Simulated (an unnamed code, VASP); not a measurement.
# Two plane-wave programs on PtSe2

INCAR

```
  PREC = Accurate
  ENCUT = 600
  EDIFF = 1E-7
  ISMEAR = 0
  SIGMA = 0.1
  LREAL = False
  LASPH = True
  NELM = 100
  ALGO = Normal
  ISIF = 3
  LWAVE = False
  LCHARG = False
  GGA = PE
  IBRION = 2
  NSW = 90
  EDIFFG = -0.04
```

KPOINTS

```
regular mesh
0
Gamma
  4 4 4
```

File POSCAR:

```
PtSe2
1.0
    4.7470350200      0.0000000000      0.0000000000
    0.0000000000      4.7470350200      0.0000000000
    0.0000000000      0.0000000000      3.7790022600
Pt Se
1 2
Direct
    0.5000000000      0.5000000000      0.0000000000
    0.0000000000      0.0000000000      0.2680328300
    0.0000000000      0.0000000000      0.7319671700
```

Input for the unnamed code:

```yaml
crystal:
  lattice:
    - [4.74703502, 0.0, 0.0]
    - [0.0, 4.74703502, 0.0]
    - [0.0, 0.0, 3.77900226]
  atoms:
    - { symbol: Pt, position: [0.5, 0.5, 0.0] }
    - { symbol: Se, position: [0.0, 0.0, 0.26803283] }
    - { symbol: Se, position: [0.0, 0.0, 0.73196717] }
basis:
  ecutwfc: 420
kpoints:
  mp_grid: { grid: [4, 4, 4] }
hamiltonian:
  xc: pbe
scf:
  occupations: { method: gaussian, width: 0.1 }
  lower_state_search: "off"
output:
  forces: true
  stress: true
  eigenvalues: true
relax:
  adjacent_minimum: "off"
  f_tol: 0.04
  max_steps: 70
  cell: { stress_tol: 0.4 }
```

Alike in both runs: task relaxation of cell and atoms; functional PBE; k mesh 4 × 4 × 4; occupations gaussian, width 0.1 eV; no spin polarisation.

|  | VASP | unnamed code |
| --- | --- | --- |
| version | VASP 6.6.1 | unnamed code |
| potentials or method | VASP PAW PBE potentials, release 64 (Pt, Se), cutoff 600 eV | scalar-relativistic, plane waves, PAW |
| valence electrons in the cell | 22 | 50 |

```tsv
	VASP	unnamed code	unnamed code less VASP
gap on the k mesh at the Fermi level, each at its own relaxed structure (eV)	none	none	-
relaxed volume (Å³/atom)	20.77	20.68	-0.091
relaxed cell length with the largest relative difference (Å)	5.669	5.706	+0.0373
```

A gap of «none» marks a metal or a gap that the smearing closes. VASP's potentials hold 22 valence electrons a cell and the unnamed code's 50, so a difference there can come from the potentials and not from the codes.

The k mesh is coarse, so the values compare programs but aren't converged. Neither program's run includes spin-orbit coupling. Noted on VASP's run: the volume moved by over 15 %.

How long it took:

- unnamed code: 64 s of wall time on 1 thread of an Arm Neoverse V1, started by `dft run input.yaml --threads 1 --pin off --max-ram 2560MiB --backend cpu --events-out ev --progress --plain --runs-dir out`.

Each run was timed once on a shared host, so it is rough. The unnamed code's time covers its whole relaxation, of 22 steps. The unnamed code was a development build.
